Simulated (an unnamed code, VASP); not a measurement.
## BeTe in VASP and in the unnamed code

```
CELL_PARAMETERS angstrom
0.07868 2.82245 2.82245
2.82245 0.07868 2.82245
2.82245 2.82245 0.07868
ATOMIC_POSITIONS crystal
Be 0.00168 0.00168 0.00168
Te 0.24832 0.24832 0.24832
```

Change from the starting cell: epitaxial_111 strain -3.0%.

Alike in both runs: task single point; functional PBE; k mesh 8 × 8 × 8; occupations fermi-dirac, width 0.02 eV; no spin polarisation.

```csv
,VASP,unnamed code
version,VASP 6.6.1,unnamed code
potentials or method,"VASP PAW PBE potentials, release 64 (Be, Te)","plane waves, PAW"
plane-wave cutoff (eV),520,420
valence electrons in the cell,8,18
```

The unnamed code gave:

| Quantity | Value |
| --- | --- |
| gap on the k mesh at the Fermi level (eV) | 1.72 |
| pressure (GPa) | 3.4 |
| traceless stress, the component that is largest in VASP (GPa) | -1.56 |
| rms of the force components (eV/Å) | 0.006 |

What did VASP give for the same quantities?

gap on the k mesh at the Fermi level (eV): 1.70; pressure (GPa): 3.5; traceless stress, the component that is largest in VASP (GPa): -1.57; rms of the force components (eV/Å): 0.009.

Atom by atom the forces differ by 0.003 eV/Å (rms over components). With one functional, cell and mesh, what is left measures potentials, basis and numerics. VASP's potentials hold 8 valence electrons a cell and the unnamed code's 18, so a difference there can come from the potentials and not from the codes.

Neither program's run includes spin-orbit coupling.

Cost of the runs:

|  | VASP | unnamed code |
| --- | --- | --- |
| wall time | not given | 1.7 s |
| run on | 1 core | 2 threads |
| processor | Intel Xeon Platinum 8559C (Emerald Rapids) | AMD EPYC 7R13 (Zen 3) |
| launch command | `mpirun -np 1 vasp_std > vasp.out` | `dft run input.yaml --threads 2 --pin off --max-ram 18432MiB --backend cpu --events-out ev --progress --plain --runs-dir out` |

Each time is that of a single run on a host shared with other jobs, which can slow it. A run may also have computed things that aren't shown. The unnamed code was a development build. These times show the scale of the cost.
